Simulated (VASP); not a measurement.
# Hf2H5 (I4/mmm) in VASP: relaxation of cell and atoms with PBE

Aim: the relaxation of cell and atoms of Hf2H5 with PBE.

Everything below comes from runs of VASP 6.6.1. Logs are shortened: lines on timing, memory, paths and dates and some standing lists are left out, and cuts for length are marked.

## Step 1: The cell of the first run

The structure is tetragonal, space group I4/mmm (No. 139). Conventional cell: a = 4.523 Å, b = 4.523 Å, c = 7.266 Å, α = 90.00°, β = 90.00°, γ = 90.00°. Hf (site symmetry 4mm) has 1 H at 1.53 Å within 2.0 Å. H (site symmetry 2mm) has 1 H at 0.99 Å within 1.3 Å. Within 2.0 Å of H (site symmetry 4/mmm) lie 2 Hf at 1.53 Å.

The cell was generated, and may not be a known phase.

## Step 2: Relaxation of cell and atoms, PBE

Contents of INCAR:

```
SYSTEM = Hf2H5
  PREC = Accurate
  ENCUT = 500
  EDIFF = 1E-7
  ISMEAR = 0
  SIGMA = 0.2
  LREAL = .FALSE.
  LASPH = .TRUE.
  NELM = 120
  ALGO = Normal
  ISIF = 3
  LWAVE = .FALSE.
  LCHARG = .FALSE.
  GGA = PE
  IBRION = 2
  NSW = 36
  EDIFFG = -0.08
  GGA_COMPAT = .FALSE.
  NELMIN = 4
```

Contents of KPOINTS:

```
regular mesh
0
G
  5 5 5
  0 0 0
```

Contents of POSCAR:

```
Hf2H5
1.0
   -2.2615983100      2.2615983100      3.6331621600
    2.2615983100     -2.2615983100      3.6331621600
    2.2615983100      2.2615983100     -3.6331621600
Hf H
2 5
Direct
    0.7106025800      0.7106025800      0.0000000000
    0.2893974200      0.2893974200      0.0000000000
    0.1821728800      0.6821728800      0.5000000000
    0.6821728800      0.1821728800      0.5000000000
    0.8178271200      0.3178271200      0.5000000000
    0.3178271200      0.8178271200      0.5000000000
    0.5000000000      0.5000000000      0.0000000000
```

Potentials or basis: VASP PAW PBE potentials, release 64 (Hf_pv, H).

On the command line:

```sh
$ cat potpaw_PBE.64/Hf_pv/POTCAR potpaw_PBE.64/H/POTCAR > POTCAR
$ mpirun -np 1 vasp_std > vasp.out
```

OUTCAR:

```text
SYSTEM = Hf2H5
   PREC = Accurate
   ENCUT = 500
   EDIFF = 1E-7
   ISMEAR = 0
   LREAL = .FALSE.
   LASPH = .TRUE.
   NELM = 120
   ISIF = 3
   GGA = PE
   IBRION = 2
   NSW = 36
   EDIFFG = -0.08
   NELMIN = 4

 ion  position               nearest neighbor table
   1  0.711  0.711  0.000-   7 1.53   4 2.27   3 2.27   4 2.27   3 2.27   2 3.06   2 3.25   2 3.25
                             2 3.25   2 3.25
   2  0.289  0.289  0.000-   7 1.53   6 2.27   5 2.27   5 2.27   6 2.27   1 3.06   1 3.25   1 3.25
                             1 3.25   1 3.25
   3  0.182  0.682  0.500-   1 2.27   1 2.27
   4  0.682  0.182  0.500-   1 2.27   1 2.27
   5  0.818  0.318  0.500-   2 2.27   2 2.27
   6  0.318  0.818  0.500-   2 2.27   2 2.27
   7  0.500  0.500  0.000-   1 1.53   2 1.53

  LATTYP: Found a body centered tetragonal cell.
 ALAT       =     4.5231966200
 C/A-ratio  =     1.6064577622

  Lattice vectors:

 A1 = (  -2.2615983100,   2.2615983100,   3.6331621600)
 A2 = (   2.2615983100,  -2.2615983100,   3.6331621600)
 A3 = (   2.2615983100,   2.2615983100,  -3.6331621600)

Analysis of symmetry for initial positions (statically):
=====================================================================
 Subroutine PRICEL returns:
 Original cell was already a primitive cell.

 Routine SETGRP: Setting up the symmetry group for a
 body centered tetragonal supercell.

 Subroutine GETGRP returns: Found 16 space group operations
 (whereof 16 operations were pure point group operations)
 out of a pool of 16 trial point group operations.

The static configuration has the point symmetry D_4h.

Analysis of symmetry for dynamics (positions and initial velocities):
=====================================================================
 Subroutine PRICEL returns:
 Original cell was already a primitive cell.

 Routine SETGRP: Setting up the symmetry group for a
 body centered tetragonal supercell.

 Subroutine GETGRP returns: Found 16 space group operations
 (whereof 16 operations were pure point group operations)
 out of a pool of 16 trial point group operations.

The dynamic configuration has the point symmetry D_4h.

 Subroutine INISYM returns: Found 16 space group operations
 (whereof 16 operations are pure point group operations),
 and found     1 'primitive' translations

----------------------------------------------------------------------------------------

                                     Primitive cell

  volume of cell :      74.3320

  direct lattice vectors                    reciprocal lattice vectors
    -2.261598310  2.261598310  3.633162160     0.000000000  0.221082585  0.137621162
     2.261598310 -2.261598310  3.633162160     0.221082585  0.000000000  0.137621162
     2.261598310  2.261598310 -3.633162160     0.221082585  0.221082585  0.000000000

  length of vectors
     4.840405057  4.840405057  4.840405057     0.260417153  0.260417153  0.312657990

  position of ions in fractional coordinates (direct lattice)
     0.710602580  0.710602580  0.000000000
     0.289397420  0.289397420  0.000000000
     0.182172880  0.682172880  0.500000000
     0.682172880  0.182172880  0.500000000
     0.817827120  0.317827120  0.500000000
     0.317827120  0.817827120  0.500000000
     0.500000000  0.500000000  0.000000000

  ion indices of the primitive-cell ions
   primitive index   ion index
                 1           1
                 2           2
                 3           3
                 4           4
                 5           5
                 6           6
                 7           7

----------------------------------------------------------------------------------------

 KPOINTS: regular mesh

Automatic generation of k-mesh.
 Grid dimensions read from file:
 generate k-points for:    5    5    5

 Generating k-lattice:

  Cartesian coordinates                     Fractional coordinates (reciprocal lattice)
     0.000000000  0.044216517  0.027524232     0.200000000  0.000000000 -0.000000000
     0.044216517  0.000000000  0.027524232     0.000000000  0.200000000 -0.000000000
     0.044216517  0.044216517  0.000000000     0.000000000  0.000000000  0.200000000

  Length of vectors
     0.052083431  0.052083431  0.062531598

  Shift w.r.t. Gamma in fractional coordinates (k-lattice)
     0.000000000  0.000000000  0.000000000

 Subroutine IBZKPT returns following result:
 ===========================================

 Found     18 irreducible k-points:

 Following reciprocal coordinates:
            Coordinates               Weight
  0.000000  0.000000  0.000000      1.000000
  0.200000 -0.000000  0.000000      8.000000
  0.400000  0.000000 -0.000000      8.000000
  0.200000  0.200000  0.000000      8.000000
  0.400000  0.200000 -0.000000     16.000000
 -0.400000  0.200000  0.000000     16.000000
[... 10 lines left out ...]
 -0.400000  0.400000  0.400000      4.000000
 -0.400000 -0.400000  0.400000      2.000000
   k-points           NKPTS =     18   k-points in BZ     NKDIM =     18   number of bands    NBANDS=     16
   number of dos      NEDOS =    301   number of ions     NIONS =      7
   total plane-waves  NPLWV =  46656
   dimension x,y,z NGX =    36 NGY =   36 NGZ =   36
   dimension x,y,z NGXF=    72 NGYF=   72 NGZF=   72
   ions per type =               2   5
   NGX,Y,Z   is equivalent  to a cutoff of  12.36, 12.36, 12.36 a.u.
   NGXF,Y,Z  is equivalent  to a cutoff of  24.73, 24.73, 24.73 a.u.
 SYSTEM =  Hf2H5
   PREC   = accura    normal or accurate (medium, high low for compatibility)
   ISTART =      0    job   : 0-new  1-cont  2-samecut
   ICHARG =      2    charge: 1-file 2-atom 10-const
   ISPIN  =      1    spin polarized calculation?
   LNONCOLLINEAR =      F non collinear calculations
   LSORBIT =      F    spin-orbit coupling
   LASPH  =      T    aspherical Exc in radial PAW
   ENCUT  =  500.0 eV  36.75 Ry    6.06 a.u.   8.83  8.83  8.83*2*pi/ulx,y,z
   NELM   =    120;   NELMIN=  4; NELMDL= -5     # of ELM steps
   EDIFF  = 0.1E-06   stopping-criterion for ELM
   LREAL  =      F    real-space projection
   EDIFFG = -.8E-01   stopping-criterion for IOM
   NSW    =     36    number of steps for IOM
   IBRION =      2    ionic relax: 0-MD 1-quasi-New 2-CG
   NFREE  =      1    steps in history (QN), initial steepest desc. (CG)
   ISIF   =      3    stress and relaxation
   ISYM   =      2    0-nonsym 1-usesym 2-fastsym
   POTIM  = 0.5000    time-step for ionic-motion
   TEBEG  =    0.0;   TEEND  =   0.0 temperature during run
   PSTRESS=    0.0 pullay stress
   NELECT =      25.0000    total number of electrons
   NUPDOWN=      -1.0000    fix difference up-down
   EMIN   =  10.00;   EMAX   =-10.00  energy-range for DOS
   EFERMI =   0.00;   METHOD = LEGACY
   ISMEAR =     0;   SIGMA  =   0.20  broadening in eV -4-tet -1-fermi 0-gaus
   EFERMI_NEDOS =   21; number of points for ismear=-14 and -15
   IALGO  =     38    algorithm
   IMIX   =      4    mixing-type and parameters
     AMIX     =   0.40;   BMIX     =  1.00
     AMIX_MAG =   1.60;   BMIX_MAG =  1.00
  volume/ion in A,a.u.               =      10.62        71.66
  Fermi-wavevector in a.u.,A,eV,Ry     =   1.138491  2.151436 17.635351  1.296162
  Thomas-Fermi vector in A             =   2.275195
   LORBIT       =      0    0 simple, 1 ext, 2 COOP (PROOUT), +10 PAW based schemes
   GGA     = PE    functional components
   LHFCALC =     F    Hartree Fock is set to
   AEXX    =    0.0000 exact exchange contribution
   IVDW    =     0    specifies the selected vdW correction
   LEPSILON=     F    determine dielectric tensor
   LRPA    =     F    only Hartree local field effects (RPA)
 conjugate gradient relaxation of ions
 non-spin polarized calculation
 Gauss-broadening in eV      SIGMA  =   0.20
  energy-cutoff  :      500.00
  volume of cell :       74.33
 maximum number of plane-waves:      1910
   NGX = 17   NGY = 17   NGZ = 17

--------------------------------------- Ionic step        1  -------------------------------------------

 number of electron      24.9999997 magnetization

 Free energy of the ion-electron system (eV)
  ---------------------------------------------------
  ext. energy  EPLUGINS =         0.00000000
  ---------------------------------------------------
  free energy    TOTEN  =       -32.07347695 eV

  energy without entropy =      -32.03766192  energy(sigma->0) =      -32.05556944

------------------------ aborting loop because EDIFF is reached ----------------------------------------

  FORCE on cell =-STRESS in cart. coord.  units (eV):
  Direction    XX          YY          ZZ          XY          YZ          ZX
  --------------------------------------------------------------------------------------
  -------------------------------------------------------------------------------------
  Total       -6.2130267     -6.2130267     16.3461002      0.0000000      0.0000000      0.0000000
  in kB     -133.9177327   -133.9177327    352.3295135      0.0000000      0.0000000      0.0000000
  external PRESSURE =      28.1646827 kB  Pullay stress =       0.0000000 kB
[... 104 lines left out ...]
  FREE ENERGIE OF THE ION-ELECTRON SYSTEM (eV)
  ---------------------------------------------------
  free  energy   TOTEN  =       -34.4449226896 eV

  energy  without entropy=      -34.4113081205  energy(sigma->0) =      -34.42811541

 E-fermi :   3.1269     XC(G=0): -10.0613

 val. band max:        3.0260066103   @ k =   0.0000   0.0000   0.0000
 cond. band min:       3.2905455502   @ k =  -0.2000  -0.2000   0.2000
 fundamental gap:      0.2645389400
 Fermi energy:         3.1268809967

 k-point     1 :       0.0000    0.0000    0.0000
  band No.  band energies     occupation
      1     -28.0409      2.00000
      2     -28.0409      2.00000
      3     -27.8848      2.00000
      4     -27.8547      2.00000
      5     -27.2440      2.00000
      6     -27.2440      2.00000
[... 319 lines left out ...]
      3     -27.9572      2.00000
      4     -27.7866      2.00000
      5     -27.2406      2.00000
      6     -27.2406      2.00000
[... 8 lines left out ...]
     15       5.0205      0.00000
     16       5.6169      0.00000

[... ionic steps 4 to 14 ...]

--------------------------------------- Ionic step       15  -------------------------------------------

 number of electron      24.9999997 magnetization

------------------------ aborting loop because EDIFF is reached ----------------------------------------
[... 77 lines left out ...]
--------------------------------------- Ionic step       17  -------------------------------------------

 number of electron      24.9999999 magnetization

 Free energy of the ion-electron system (eV)
  ---------------------------------------------------
  ext. energy  EPLUGINS =         0.00000000
  ---------------------------------------------------
  free energy    TOTEN  =       -36.98374827 eV

  energy without entropy =      -36.97503269  energy(sigma->0) =      -36.97939048

 E-fermi :   2.6970     XC(G=0):  -9.7719

 val. band max:        2.2651784391   @ k =  -0.4000   0.2000   0.0000
 cond. band min:       2.8006275527   @ k =  -0.2000   0.4000   0.2000
 fundamental gap:      0.5354491136
 Fermi energy:         2.6969772388

 k-point     1 :       0.0000    0.0000    0.0000
  band No.  band energies     occupation
      1     -28.4145      2.00000
      2     -28.4145      2.00000
      3     -28.2666      2.00000
      4     -28.2616      2.00000
      5     -27.6922      2.00000
      6     -27.6922      2.00000
[... 365 lines left out ...]
  FREE ENERGIE OF THE ION-ELECTRON SYSTEM (eV)
  ---------------------------------------------------
  free  energy   TOTEN  =       -36.9837482689 eV

  energy  without entropy=      -36.9750326944  energy(sigma->0) =      -36.97939048

 reached required accuracy - stopping structural energy minimisation
```

Run time: 7.6 min. Hardware: 1 thread of Intel Xeon (Emerald Rapids), shared host; peak memory 0.22 GiB.

Results:

```
Free energy                           : -36.9837 eV
Relaxed volume                        : 10.37 Å³/atom
Relaxed cell                          : a = 5.457 Å, b = 5.457 Å, c = 5.457 Å, α = 137.77°, β = 137.77°, γ = 61.26°
Space group after relaxing (to 0.1 Å) : I4/mmm (No. 139)
Energy gained by relaxing             : 701.5 meV/atom
Ionic steps                           : 17
Pressure after relaxing               : 0.1 GPa
Largest force after relaxing          : 0.023 eV/Å
Band gap on the k mesh                : zero (an odd number of electrons rules out a gap without spin polarisation)
```

Forces on the atoms (eV/Å):
```
Hf   0.000  0.000  0.019
Hf   0.000  0.000 -0.019
H    0.000  0.000  0.023
H    0.000  0.000  0.023
H    0.000  0.000 -0.023
H    0.000  0.000 -0.023
H    0.000  0.000  0.000
```

Stress tensor (GPa, compression positive):
```
0.07 0.00 0.00
0.00 0.07 0.00
0.00 0.00 0.17
```

The path:
| step | energy change (eV) | largest force (eV/Å) | pressure (GPa) | volume (Å³) |
| --- | --- | --- | --- | --- |
| 1 | 0.0000 | 6.5060 | 2.82 | 74.33 |
| 2 | -2.3522 | 1.9124 | -8.12 | 75.77 |
| 3 | -2.3714 | 1.6053 | -8.16 | 75.66 |
| 4 | -3.3681 | 1.8688 | -0.30 | 70.12 |
| 5 | -3.5657 | 1.9687 | 5.85 | 67.25 |
| 6 | -4.3349 | 1.6380 | 1.97 | 69.07 |
| 7 | -4.7254 | 0.3821 | -2.81 | 71.57 |
| 8 | -4.7272 | 0.4936 | -2.54 | 71.40 |
| 9 | -4.7986 | 0.2714 | 0.84 | 69.56 |
| 10 | -4.8006 | 0.2712 | 1.52 | 69.21 |
| 11 | -4.8457 | 0.2507 | 1.35 | 69.98 |
| 12 | -4.8739 | 0.4071 | 1.23 | 71.42 |
| 13 | -4.8960 | 0.1479 | 0.13 | 72.64 |
| 14 | -4.8982 | 0.1243 | -0.28 | 73.13 |
| 15 | -4.9051 | 0.0872 | -0.05 | 72.85 |
| 16 | -4.9090 | 0.1159 | 0.30 | 72.43 |
| 17 | -4.9103 | 0.0230 | 0.10 | 72.58 |

Final structure:
```
CELL_PARAMETERS angstrom
-1.96583 1.96583 4.69558
1.96583 -1.96583 4.69558
1.96583 1.96583 -4.69558
ATOMIC_POSITIONS crystal
Hf 0.70451 0.70451 0.00000
Hf 0.29549 0.29549 0.00000
H 0.14677 0.64677 0.50000
H 0.64677 0.14677 0.50000
H 0.85323 0.35323 0.50000
H 0.35323 0.85323 0.50000
H 0.50000 0.50000 0.00000
```

Levels at points of the mesh, in eV from the Fermi level:
| k point | band 10 | band 11 | band 12 | band 13 | band 14 | band 15 |
| --- | --- | --- | --- | --- | --- | --- |
| (0.00, 0.00, 0.00) | -4.01 | -2.44 | -0.75 | 0.41 | 0.41 | 2.49 |

Caveat: spin-orbit coupling is left out, which moves the levels of the heavy elements; an odd number of electrons without spin polarisation forces a metal; a magnetic or distorted state may lie lower.

The gap in the log of VASP goes by the Fermi energy; the results here count the filled bands.